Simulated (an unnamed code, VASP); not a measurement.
# One calculation of TlCl, two programs

```xyz
2
Lattice="3.6939 0.0092 0.0092 0.0092 3.6939 0.0092 0.0092 0.0092 3.6939" Properties=species:S:1:pos:R:3 pbc="T T T"
Tl    0.0000    0.0000    0.0000
Cl    1.8562    1.8562    1.8562
```

Change from the starting cell: equal xy, yz and zx engineering shears of +0.5 %.

Alike in both runs: functional LDA; k mesh 6 × 6 × 6; non-collinear spin, spin-orbit coupling.

The unnamed code relaxed the structure, and its values are those at the end. VASP's run is a single point on that final structure, the one shown.

```csv
,VASP,unnamed code
version,VASP 6.6.1,unnamed code
potentials or method,"VASP PAW LDA potentials, release 64 (Tl_d, Cl), cutoff 500 eV",all-electron LAPW
occupations,"gaussian, width 0.01 eV",fixed
```

|  | VASP | unnamed code | unnamed code less VASP |
| --- | --- | --- | --- |
| pressure (GPa) | -0.2 | -0.2 | -0.07 |

LDA's correlation is that of Perdew and Zunger in VASP and of Perdew and Wang (1992) in the unnamed code. The unnamed code ran all-electron here, and VASP with PAW potentials.

Cost of the runs:

|  | unnamed code | VASP |
| --- | --- | --- |
| wall time | 125 s | not given |
| run on | 1 thread | 1 core |
| processor | Arm Neoverse V2 | Intel Xeon 6975P-C (Granite Rapids) |
| launch command | `dft run input.yaml --threads 1 --pin off --max-ram 3072MiB --backend cpu --events-out ev --progress --plain --runs-dir out` | `mpirun -np 1 vasp_ncl > vasp.out` |

Each run was timed once on a host shared with other jobs, which can slow it. The unnamed code's time covers its whole relaxation. The unnamed code was a development build. These times show the scale of the cost.
